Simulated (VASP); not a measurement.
A run of VASP 6.6.1 is set up as follows.

Contents of INCAR:

```
SYSTEM = BN
ALGO     = Normal         ! electronic algorithm
EDIFF    = 1E-6           ! SCF threshold, eV
ENCUT    = 600            ! plane-wave cutoff, eV
GGA      = CA             ! functional
GGA_COMPAT= .False.      
ISIF     = 2              ! what is computed and relaxed
ISMEAR   = 0              ! smearing method
LASPH    = .True.         ! aspherical terms in the spheres
LCHARG   = .False.        ! write CHGCAR
LREAL    = .False.        ! projectors in reciprocal space
LWAVE    = .False.        ! write WAVECAR
NBANDS   = 16             ! bands
NELM     = 120            ! most SCF steps
PREC     = Accurate       ! precision mode
SIGMA    = 0.01           ! smearing width, eV
```

File KPOINTS:

```
k-points
0
Gamma
  6 6 2
  0 0 0
```

File POSCAR:

```
BN
1.0
    2.5008381595      0.0000000000      0.0000000000
   -1.2504190798      2.1657893769      0.0000000000
    0.0000000000      0.0000000000      6.8931474372
B N
2 2
Direct
    0.3333333333      0.6666666667      0.2500000000
    0.6666666667      0.3333333333      0.7500000000
    0.6666666667      0.3333333333      0.2500000000
    0.3333333333      0.6666666667      0.7500000000
```

Potentials or basis: VASP PAW LDA potentials, release 64 (B, N).

Launch:

```sh
$ cat potpaw_LDA.64/B/POTCAR potpaw_LDA.64/N/POTCAR > POTCAR
$ mpirun -np 1 vasp_std > vasp.out
```

**Question.** What does it give for the pressure?

**Answer.** -3.5 GPa.

**Question.** Predict the band gap on the k mesh.

**Answer.** 4.14 eV (least direct gap 4.52 eV).

Stress tensor (GPa, compression positive):
```
-4.65  0.00  0.00
 0.00 -4.65  0.00
 0.00  0.00 -1.35
```

Caveat: the k points lie up to 0.48 Å⁻¹ apart. A k mesh can miss the band edges.

Run time: the LDA single point behind this (4 atoms in its input) took 24 s (wall time) on one MPI rank of AMD EPYC 7571. The host was shared, so the time is rough.
